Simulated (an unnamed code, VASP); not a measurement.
W14Se27: VASP beside the unnamed code

```
W Se
1.0
     1.63952   -8.51920    0.00000
     6.55808    5.67946    0.00000
     0.00000    0.00000   12.79282
W Se
14 27
Direct
  0.89015 0.51270 0.24801
  0.48730 0.37745 0.24801
  0.04669 0.23978 0.25134
  0.76022 0.80691 0.25134
  0.33333 0.66667 0.25317
  0.62255 0.10985 0.24801
  0.19309 0.95331 0.25134
  0.66667 0.33333 0.75055
  0.23814 0.19044 0.74962
  0.80956 0.04770 0.74962
  0.52382 0.61896 0.74957
  0.09515 0.47618 0.74957
  0.38104 0.90485 0.74957
  0.95230 0.76186 0.74962
  0.24617 0.19361 0.38120
  0.80639 0.05256 0.38120
  0.52599 0.61022 0.38228
  0.08423 0.47401 0.38228
  0.38978 0.91577 0.38228
  0.94744 0.75383 0.38120
  0.90546 0.52435 0.88152
  0.47565 0.38111 0.88152
  0.04773 0.23813 0.88137
  0.76187 0.80961 0.88137
  0.33333 0.66667 0.88124
  0.61889 0.09454 0.88152
  0.19039 0.95227 0.88137
  0.66667 0.33333 0.10981
  0.24046 0.19302 0.12019
  0.80698 0.04744 0.12019
  0.52106 0.61529 0.12069
  0.09423 0.47894 0.12069
  0.38471 0.90577 0.12069
  0.95256 0.75954 0.12019
  0.90367 0.52307 0.61822
  0.47693 0.38060 0.61822
  0.04770 0.23811 0.61790
  0.76189 0.80959 0.61790
  0.33333 0.66667 0.61781
  0.61940 0.09633 0.61822
  0.19041 0.95230 0.61790
```

Change from the starting cell: Se vacancy (site f), charge +0, atoms relaxed at the host's cell.

Alike in both runs: functional PBE; dispersion D3(BJ); k mesh 2 × 2 × 2; occupations gaussian, width 0.01 eV; no spin polarisation.

The unnamed code relaxed the structure, and its values are those at the end. VASP's run is a single point on that final structure, the one shown.

|  | VASP | unnamed code |
| --- | --- | --- |
| version | VASP 6.6.1 | unnamed code |
| potentials or method | VASP PAW PBE potentials, release 64 (W_sv, Se) | scalar-relativistic, plane waves, PAW |
| plane-wave cutoff (eV) | 520 | 420 |
| valence electrons in the cell | 358 | 628 |

|  | VASP | unnamed code | unnamed code less VASP |
| --- | --- | --- | --- |
| gap on the k mesh at the Fermi level (eV) | 0.77 | 0.77 | +0.006 |
| least direct gap on the mesh (eV) | 0.96 | 0.97 | +0.006 |
| rms of the force components (eV/Å) | 0.022 | 0.003 | -0.0192 |

VASP's potentials hold 358 valence electrons a cell and the unnamed code's 628, so a difference there can come from the potentials and not from the codes.

Neither program's run includes spin-orbit coupling.

How long it took:

|  | VASP | unnamed code |
| --- | --- | --- |
| wall time | not given | 85 s |
| run on | 4 cores (one MPI rank each) | 4 threads |
| processor | virtual AMD Turin | Intel Xeon 6975P-C (Granite Rapids) |
| launch command | `mpirun -np 4 vasp_std > vasp.out` | `dft run input.yaml --threads 4 --pin off --max-ram 10240MiB --backend cpu --events-out ev --progress --plain --runs-dir out` |

Each time is that of a single run on a shared host, so it is rough. The unnamed code's time covers its whole relaxation, of 5 steps. The unnamed code was a development build.
